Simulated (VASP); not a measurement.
The system is Nb.

```
CELL_PARAMETERS angstrom
4.19000 0.00000 0.00000
0.00000 4.19000 0.00000
0.00000 0.00000 4.19000
ATOMIC_POSITIONS crystal
Nb 0.00000 0.00000 0.00000
Nb 0.00000 0.50000 0.50000
Nb 0.50000 0.00000 0.50000
Nb 0.50000 0.50000 0.00000
```

This isn't the form of Nb at room conditions, which is bcc.

| Property | Result |
| --- | --- |
| Program | VASP 6.6.1 |
| Task | relaxation of cell and atoms |
| Functional | LDA |
| Potentials or basis | VASP PAW LDA potentials, release 64 (Nb_sv) |
| Cutoff | 500 eV |
| k mesh | 6 × 6 × 6 |
| Occupations | methfessel-paxton, width 0.1 eV |
| Spin | no spin polarisation |

At the start: pressure -6.0 GPa; volume 18.39 Å³/atom.

Task: Where does the relaxation end?

Result: Over 3 steps the energy falls by 12.0 meV/atom and the volume is 17.78 Å³/atom (-3.3 %); space group Fm-3m (No. 225, to 0.1 Å) before and after.

The path:
```tsv
step	energy change (eV)	largest force (eV/Å)	pressure (GPa)	volume (Å³)
1	0.0000	0.0000	-6.05	73.56
2	0.1447	0.0000	13.77	66.41
3	-0.0480	0.0000	-0.15	71.14
```

Final structure:
```
Nb
1.0
     4.14349    0.00000    0.00000
     0.00000    4.14349    0.00000
     0.00000    0.00000    4.14349
Nb
4
Direct
  0.00000 0.00000 0.00000
  0.00000 0.50000 0.50000
  0.50000 0.00000 0.50000
  0.50000 0.50000 0.00000
```

Cost: the LDA cell relaxation behind this (4 atoms in its input) took 1.7 min of wall time on one MPI rank of Intel Xeon (Emerald Rapids). The command was `mpirun -np 1 vasp_std > vasp.out`. The host was shared, so the time is rough.
